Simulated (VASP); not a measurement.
# Ag in VASP: a series of runs

Ag is run at these levels: PBE; tasks: single point.

Program: VASP 6.6.1. These are calculated values, not measurements. Logs are shortened: lines on timing, memory, paths and dates and some standing lists are left out, and cuts for length are marked.

**1. The cell of the first run**

The typed cell holds 3 atoms: a = 7.154 Å, b = 8.769 Å, c = 2.928 Å, α = 60.01°, β = 35.28°, γ = 90.00°.

**2. Single point, PBE**

The input, INCAR:

```
SYSTEM = Ag
PREC     = Accurate       ! precision mode
ENCUT    = 500            ! plane-wave cutoff, eV
EDIFF    = 1E-6           ! SCF threshold, eV
ISMEAR   = 0              ! smearing method
SIGMA    = 0.1            ! smearing width, eV
LREAL    = .False.        ! projectors in reciprocal space
LASPH    = .True.         ! aspherical terms in the spheres
NELM     = 120            ! most SCF steps
ALGO     = Normal         ! electronic algorithm
ISIF     = 2              ! what is computed and relaxed
LWAVE    = .False.        ! write WAVECAR
LCHARG   = .True.         ! write CHGCAR
GGA      = PE             ! functional
LELF     = .True.         ! ELF
LVHAR    = .True.       
NBANDS   = 24             ! bands
GGA_COMPAT= .False.
```

The input, KPOINTS:

```
Automatic mesh
0
Gamma
  5 4 39
  0 0 0
```

The input, POSCAR:

```
Ag
1.0
    7.1540500673     -0.0000149436      0.0231004506
   -0.0000183161      8.7686318607      0.0113447792
    2.3874262903      1.4625339243      0.8571344564
Ag
3
Direct
    0.0000000000      0.6666666667      0.0000000000
    0.0000000000      0.3333333333      0.0000000000
    0.0000000000      0.0000000000      0.0000000000
```

Potentials or basis: VASP PAW PBE potentials, release 64 (Ag).

The run is started by

```
> cat potpaw_PBE.64/Ag/POTCAR > POTCAR
> mpirun -np 1 vasp_std > vasp.out
```

OUTCAR:

```text
SYSTEM = Ag
   PREC = Accurate
   ENCUT = 500
   EDIFF = 1E-6
   ISMEAR = 0
   LREAL = .False.
   LASPH = .True.
   NELM = 120
   ISIF = 2
   GGA = PE

 ion  position               nearest neighbor table
   1  0.000  0.667  0.000-   3 2.92   2 2.92   3 2.93   2 2.93
   2  0.000  0.333  0.000-   3 2.92   1 2.92   3 2.93   1 2.93
   3  0.000  0.000  0.000-   1 2.92   2 2.92   1 2.93   2 2.93

  LATTYP: Found a triclinic cell.
 ALAT       =    11.3112457788
 B/A-ratio  =     0.6836274972
 C/A-ratio  =     1.3146021027
 COS(alpha) =     0.0000522640
 COS(beta)  =     0.5561235149
 COS(gamma) =     0.8301227824

  Lattice vectors:

 A1 = (  -2.3709320509, -10.2245642127,   4.2167818224)
 A2 = (   2.3874446064,  -7.3060979364,   0.8457896772)
 A3 = ( -11.8959508013,  -2.9118497604,   8.4331527526)

Analysis of symmetry for initial positions (statically):
=====================================================================
 Subroutine PRICEL returns following result:

  LATTYP: Found a triclinic cell.
 ALAT       =     5.0552313642
 B/A-ratio  =     0.5769901362
 C/A-ratio  =     0.5781891119
 COS(alpha) =     0.0015062980
 COS(beta)  =     0.2895291155
 COS(gamma) =     0.8647749721

  Lattice vectors:

 A1 = (  -4.7666237770,   1.4625488679,   0.8340340058)
 A2 = (  -2.3791913813,   0.0022055056,   1.6873868691)
 A3 = (  -0.0000061054,   2.9228772866,   0.0037815931)

   3 primitive cells build up your supercell.

 Routine SETGRP: Setting up the symmetry group for a
 triclinic supercell.

 Subroutine GETGRP returns: Found  2 space group operations
 (whereof  2 operations were pure point group operations)
 out of a pool of  2 trial point group operations.

The static configuration has the point symmetry S_2 .

Analysis of symmetry for dynamics (positions and initial velocities):
=====================================================================
 Subroutine PRICEL returns following result:

  LATTYP: Found a triclinic cell.
 ALAT       =     5.0552313642
 B/A-ratio  =     0.5769901362
 C/A-ratio  =     0.5781891119
 COS(alpha) =     0.0015062980
 COS(beta)  =     0.2895291155
 COS(gamma) =     0.8647749721

  Lattice vectors:

 A1 = (  -4.7666237770,   1.4625488679,   0.8340340058)
 A2 = (  -2.3791913813,   0.0022055056,   1.6873868691)
 A3 = (  -0.0000061054,   2.9228772866,   0.0037815931)

   3 primitive cells build up your supercell.

 Routine SETGRP: Setting up the symmetry group for a
 triclinic supercell.

 Subroutine GETGRP returns: Found  2 space group operations
 (whereof  2 operations were pure point group operations)
 out of a pool of  2 trial point group operations.

The dynamic configuration has the point symmetry S_2 .

 Subroutine INISYM returns: Found  2 space group operations
 (whereof  2 operations are pure point group operations),
 and found     3 'primitive' translations

----------------------------------------------------------------------------------------

                                     Primitive cell

  volume of cell :      17.7223

  direct lattice vectors                    reciprocal lattice vectors
    -4.766623777  1.462548868  0.834034006    -0.278294886  0.000507093 -0.392392477
    -2.379191381  0.002205506  1.687386869     0.137242500 -0.001016819  0.786143616
    -0.000006105  2.922877287  0.003781593     0.139149592  0.341875658  0.195752087

  length of vectors
     5.055231364  2.916818633  2.922879733     0.481061490  0.798034036  0.417804325

  position of ions in fractional coordinates (direct lattice)
     1.000000000  0.000000000  0.000000000

  ion indices of the primitive-cell ions
   primitive index   ion index
                 1           1

----------------------------------------------------------------------------------------

 KPOINTS: Automatic mesh

Automatic generation of k-mesh.
 Grid dimensions read from file:
 generate k-points for:    5    4   39

 Generating k-lattice:

  Cartesian coordinates                     Fractional coordinates (reciprocal lattice)
     0.028210477  0.000101945 -0.078750228     0.200000000 -0.000000000 -0.000000000
     0.000158924  0.028574373 -0.049199294     0.000000000  0.250000000  0.000000000
    -0.000097689 -0.000039142  0.030253712    -0.000000000 -0.000000000  0.025641026

  Length of vectors
     0.083650701  0.056895436  0.030253895

  Shift w.r.t. Gamma in fractional coordinates (k-lattice)
     0.000000000  0.000000000  0.000000000

 Subroutine IBZKPT returns following result:
 ===========================================

 Found    391 irreducible k-points:

 Following reciprocal coordinates:
            Coordinates               Weight
  0.000000  0.000000  0.000000      1.000000
  0.200000 -0.000000  0.000000      2.000000
  0.400000 -0.000000  0.000000      2.000000
  0.000000  0.250000  0.000000      2.000000
  0.200000  0.250000  0.000000      2.000000
  0.400000  0.250000  0.000000      2.000000
[... 16 lines left out ...]
  0.200000  0.500000  0.025641      2.000000
  0.400000  0.500000  0.025641      2.000000
 [... further k-points ...]
   k-points           NKPTS =    391   k-points in BZ     NKDIM =    391   number of bands    NBANDS=     24
   number of dos      NEDOS =    301   number of ions     NIONS =      3
   total plane-waves  NPLWV =  82944
   dimension x,y,z NGX =    54 NGY =   64 NGZ =   24
   dimension x,y,z NGXF=   108 NGYF=  128 NGZF=   48
   ions per type =               3
   NGX,Y,Z   is equivalent  to a cutoff of  12.55, 12.13, 13.63 a.u.
   NGXF,Y,Z  is equivalent  to a cutoff of  25.10, 24.27, 27.25 a.u.
 SYSTEM =  Ag
   PREC   = accura    normal or accurate (medium, high low for compatibility)
   ISTART =      0    job   : 0-new  1-cont  2-samecut
   ICHARG =      2    charge: 1-file 2-atom 10-const
   ISPIN  =      1    spin polarized calculation?
   LNONCOLLINEAR =      F non collinear calculations
   LSORBIT =      F    spin-orbit coupling
   LASPH  =      T    aspherical Exc in radial PAW
   ENCUT  =  500.0 eV  36.75 Ry    6.06 a.u.  13.04 15.99  5.34*2*pi/ulx,y,z
   NELM   =    120;   NELMIN=  2; NELMDL= -5     # of ELM steps
   EDIFF  = 0.1E-05   stopping-criterion for ELM
   LREAL  =      F    real-space projection
   EDIFFG = 0.1E-04   stopping-criterion for IOM
   NSW    =      0    number of steps for IOM
   IBRION =     -1    ionic relax: 0-MD 1-quasi-New 2-CG
   NFREE  =      0    steps in history (QN), initial steepest desc. (CG)
   ISIF   =      2    stress and relaxation
   ISYM   =      2    0-nonsym 1-usesym 2-fastsym
   POTIM  = 0.5000    time-step for ionic-motion
   TEBEG  =    0.0;   TEEND  =   0.0 temperature during run
   PSTRESS=    0.0 pullay stress
   NELECT =      33.0000    total number of electrons
   NUPDOWN=      -1.0000    fix difference up-down
   EMIN   =  10.00;   EMAX   =-10.00  energy-range for DOS
   EFERMI =   0.00;   METHOD = LEGACY
   ISMEAR =     0;   SIGMA  =   0.10  broadening in eV -4-tet -1-fermi 0-gaus
   EFERMI_NEDOS =   21; number of points for ismear=-14 and -15
   IALGO  =     38    algorithm
   IMIX   =      4    mixing-type and parameters
     AMIX     =   0.40;   BMIX     =  1.00
     AMIX_MAG =   1.60;   BMIX_MAG =  1.00
  volume/ion in A,a.u.               =      17.72       119.60
  Fermi-wavevector in a.u.,A,eV,Ry     =   1.396473  2.638952 26.533233  1.950138
  Thomas-Fermi vector in A             =   2.519824
   LORBIT       =      0    0 simple, 1 ext, 2 COOP (PROOUT), +10 PAW based schemes
   GGA     = PE    functional components
   LHFCALC =     F    Hartree Fock is set to
   AEXX    =    0.0000 exact exchange contribution
   IVDW    =     0    specifies the selected vdW correction
   LEPSILON=     F    determine dielectric tensor
   LRPA    =     F    only Hartree local field effects (RPA)
 non-spin polarized calculation
 Gauss-broadening in eV      SIGMA  =   0.10
  energy-cutoff  :      500.00
  volume of cell :       53.17
 maximum number of plane-waves:      1368
 NGX is ok and might be reduce to    54

 number of electron      33.0000003 magnetization

 Free energy of the ion-electron system (eV)
  ---------------------------------------------------
  ext. energy  EPLUGINS =         0.00000000
  ---------------------------------------------------
  free energy    TOTEN  =        -8.15557954 eV

  energy without entropy =       -8.15236695  energy(sigma->0) =       -8.15397324

 E-fermi :   7.9205     XC(G=0): -11.9803

 val. band max:        7.9109830162   @ k =   0.2000   0.5000   0.3590
 cond. band min:       7.9261569861   @ k =  -0.4000  -0.2500   0.2051
 fundamental gap:      0.0151739698
 Fermi energy:         7.9205067050

 k-point     1 :       0.0000    0.0000    0.0000
  band No.  band energies     occupation
      1       0.4166      2.00000
      2       2.3416      2.00000
      3       2.3416      2.00000
      4       2.8939      2.00000
      5       2.8939      2.00000
      6       3.2056      2.00000
[... 16 lines left out ...]
     23      21.7629      0.00000
     24      21.7629      0.00000

 k-point     2 :       0.2000   -0.0000    0.0000
  band No.  band energies     occupation
      1       1.4487      2.00000
      2       1.9931      2.00000
      3       2.1331      2.00000
      4       2.1626      2.00000
      5       3.1569      2.00000
      6       3.1918      2.00000
[... 16 lines left out ...]
     23      20.6455      0.00000
     24      21.1698      0.00000

 k-point     3 :       0.4000   -0.0000    0.0000
  band No.  band energies     occupation
      1       1.7988      2.00000
      2       1.9481      2.00000
      3       2.2108      2.00000
      4       2.3283      2.00000
      5       3.2593      2.00000
      6       3.2764      2.00000
[... 16 lines left out ...]
     23      21.4039      0.00000
     24      23.3458      0.00000
[... 514 lines left out ...]
 k-point    23 :       0.2000    0.5000    0.0256
  band No.  band energies     occupation
      1       1.4060      2.00000
      2       1.9298      2.00000
      3       2.0744      2.00000
      4       2.2693      2.00000
      5       3.1231      2.00000
      6       3.1459      2.00000
[... 16 lines left out ...]
     23      20.4811      0.00000
     24      21.0996      0.00000

 k-point    24 :       0.4000    0.5000    0.0256
  band No.  band energies     occupation
      1       1.5483      2.00000
      2       2.0931      2.00000
      3       2.1259      2.00000
      4       2.8311      2.00000
      5       3.0072      2.00000
      6       3.0276      2.00000
[... 16 lines left out ...]
     23      22.4661      0.00000
     24      22.8482      0.00000

 [... further k-points ...]
[... 5 lines left out ...]
  --------------------------------------------------------------------------------------
  -------------------------------------------------------------------------------------
  Total        0.1981839      0.3608464     -0.0155368      0.0106205      0.0029889      0.0052003
  in kB        5.9722558     10.8740783     -0.4681993      0.3200488      0.0900709      0.1567114
  external PRESSURE =       5.4593783 kB  Pullay stress =       0.0000000 kB

 VOLUME and BASIS-vectors are now :
 -----------------------------------------------------------------------------
  energy-cutoff  :      500.00
  volume of cell :       53.17
      direct lattice vectors                 reciprocal lattice vectors
     7.154050067 -0.000014944  0.023100451     0.141052387  0.000509726 -0.393751139
    -0.000018316  8.768631861  0.011344779     0.000635697  0.114297492 -0.196797176
     2.387426290  1.462533924  0.857134456    -0.003809887 -0.001526545  1.179894755

 POSITION                                       TOTAL-FORCE (eV/Angst)
 -----------------------------------------------------------------------------------
     -0.00001      5.84575      0.00756        -0.000000     -0.000000      0.000000
     -0.00001      2.92288      0.00378         0.000000      0.000000     -0.000000
      0.00000      0.00000      0.00000         0.000000      0.000000     -0.000000
 -----------------------------------------------------------------------------------
    total drift:                               -0.000000      0.000000     -0.000000

  FREE ENERGIE OF THE ION-ELECTRON SYSTEM (eV)
  ---------------------------------------------------
  free  energy   TOTEN  =        -8.1555795386 eV

  energy  without entropy=       -8.1523669512  energy(sigma->0) =       -8.15397324
```

Wall time 19 min (1 thread of Oxide Virtual Turin-like, shared host); peak memory 0.5 GiB.

What came out:

```yaml
Free_energy: -8.1556 eV
Pressure: 0.5 GPa
Band_gap_on_the_k_mesh: zero (an odd number of electrons rules out a gap without spin polarisation)
```

Levels at points of the mesh, in eV from the Fermi level:
| k point | band 13 | band 14 | band 15 | band 16 | band 17 | band 18 | band 19 | band 20 |
| --- | --- | --- | --- | --- | --- | --- | --- | --- |
| (0.00, 0.00, 0.00) | -3.74 | -3.70 | -3.24 | -3.24 | 3.01 | 3.01 | 5.67 | 5.67 |
| (0.00, 0.50, 0.00) | -3.01 | -2.92 | -2.92 | -2.80 | -2.77 | 1.65 | 6.47 | 10.42 |

**3. Single point, PBE**

This run uses another cell than the first one, of 17.78 Å³/atom.

The input, INCAR:

```
SYSTEM = Ag
PREC = Accurate
ENCUT = 500
EDIFF = 1E-6
ISMEAR = 0
SIGMA = 0.1
LREAL = .False.
LASPH = .True.
NELM = 120
ALGO = Normal
ISIF = 2
LWAVE = .False.
LCHARG = .False.
GGA = PE
NBANDS = 24
GGA_COMPAT = .False.
```

KPOINTS is that of step 2.

The input, POSCAR:

```
Ag
1.0
    7.1540873629      0.0000000000      0.0000000000
    0.0000000000      8.7686391996      0.0000000000
    2.3846957876      1.4614398666      0.8504177287
Ag
3
Direct
    0.0000000000      0.6666666667      0.0000000000
    0.0000000000      0.3333333333      0.0000000000
    0.0000000000      0.0000000000      0.0000000000
```

Potentials or basis: VASP PAW PBE potentials, release 64 (Ag).

The run is started by

```
> cat potpaw_PBE.64/Ag/POTCAR > POTCAR
> mpirun -np 1 vasp_std > vasp.out
```

Run time: 19 min. Hardware: 1 thread of Oxide Virtual Turin-like, shared host; peak memory 0.5 GiB.

Results (log left out):

```yaml
Free_energy: -8.1549 eV
Pressure: 0.2 GPa
Band_gap_on_the_k_mesh: zero (an odd number of electrons rules out a gap without spin polarisation)
```

Stress tensor (GPa, compression positive):
```
 0.37  0.08  0.26
 0.08  0.94  0.08
 0.26  0.08 -0.58
```

Levels at points of the mesh, in eV from the Fermi level:
```tsv
k point	band 12	band 13	band 14	band 15	band 16	band 17	band 18	band 19	band 20	band 21
(0.00, 0.00, 0.00)	-3.73	-3.72	-3.70	-3.23	-3.23	2.95	2.95	5.64	5.64	7.26
(0.00, 0.50, 0.00)	-4.03	-3.00	-2.92	-2.92	-2.79	-2.77	1.66	6.44	10.32	10.52
```
